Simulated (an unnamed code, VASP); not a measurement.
## One calculation of GeSe, two programs

```
Ge Se
1.0
     4.24683    0.00000    0.00000
     0.00000    3.95577    0.00000
     0.00000    0.00000   22.59539
Ge Se
2 2
Direct
  0.07128 0.25000 0.55366
  0.57129 0.75000 0.44634
  0.48872 0.75000 0.55743
  0.98871 0.25000 0.44257
```

Alike in both runs: functional PBE; dispersion D3(BJ); k mesh 6 × 7 × 1; occupations gaussian, width 0.05 eV; no spin polarisation.

The unnamed code relaxed the structure, and its values are those at the end. VASP's run is a single point on that final structure, the one shown.

```csv
,VASP,unnamed code
version,VASP 6.6.1,unnamed code
potentials or method,"VASP PAW PBE potentials, release 64 (Ge_d, Se)","scalar-relativistic, plane waves, PAW"
plane-wave cutoff (eV),410,420
valence electrons in the cell,40,60
```

```tsv
	VASP	unnamed code	unnamed code less VASP
gap on the k mesh at the Fermi level (eV)	1.30	1.31	+0.003
rms of the force components (eV/Å)	0.009	0.002	-0.0066
```

VASP's potentials hold 40 valence electrons a cell and the unnamed code's 60, so a difference there can come from the potentials and not from the codes.

Time and hardware:

|  | unnamed code | VASP |
| --- | --- | --- |
| wall time | 11 s | not given |
| run on | 1 thread | 1 core |
| processor | AMD EPYC 9R45 (Zen 5) | Intel Xeon 8259CL |
| launch command | `dft run input.yaml --threads 1 --pin off --max-ram 2211MiB --backend cpu --events-out ev --progress --plain --runs-dir out` | `mpirun -np 1 vasp_std > vasp.out` |

Each time is that of a single run on a host shared with other jobs, which can slow it. The unnamed code's time covers its whole relaxation, of 2 steps. The unnamed code was a development build. These times show the scale of the cost.
